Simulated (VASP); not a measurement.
## GaCo: single point with PBEsol

Crystal: GaCo.

```
Ga Co
1.0
     2.84068    0.00000    0.00000
     0.00000    2.84068    0.00000
     0.00000    0.00000    2.84068
Ga Co
1 1
Direct
  0.50000 0.50000 0.50000
  0.00000 0.00000 0.00000
```

```
Program                : VASP 6.6.1
Task                   : single point
Functional             : PBEsol
Potentials or basis    : VASP PAW PBE potentials, release 64 (Ga_d, Co)
Cutoff                 : 520 eV
k mesh                 : 12 × 12 × 12
Occupations            : fermi-dirac, width 0.1 eV
Spin                   : no spin polarisation
Dipole correction      : no
Further INCAR settings : ALGO = Normal; EDIFF = 1e-06; NBANDS = 18
```

```json
{
  "Pressure": "0.2 GPa",
  "Band gap on the k mesh": "zero (bands 11 and 12 overlap by 1.88 eV)"
}
```

Levels at points of the mesh, in eV from the Fermi level:
```tsv
k point	band 8	band 9	band 10	band 11	band 12	band 13	band 14	band 15
(0.00, 0.00, 0.00)	-2.67	-0.72	-0.72	-0.72	5.35	5.35	5.35	11.37
(0.50, 0.00, 0.00)	-2.44	-1.80	-1.80	-0.72	0.15	11.04	11.04	11.86
(0.50, 0.50, 0.00)	-3.24	-2.56	-1.24	-1.24	-0.23	2.50	3.36	11.94
(0.50, 0.50, 0.50)	-4.27	-0.19	-0.19	0.92	3.95	3.95	3.95	5.01
```

Wall time 33 s on 1 thread of Intel Xeon 8259CL (shared host), peak memory 0.17 GiB.

Caveat: the PAW data sets were made with another functional, which shifts forces and pressure a little; the run has no spin polarisation. Spin polarisation is off, so any magnetic state and its effect on volume and gap are missing.
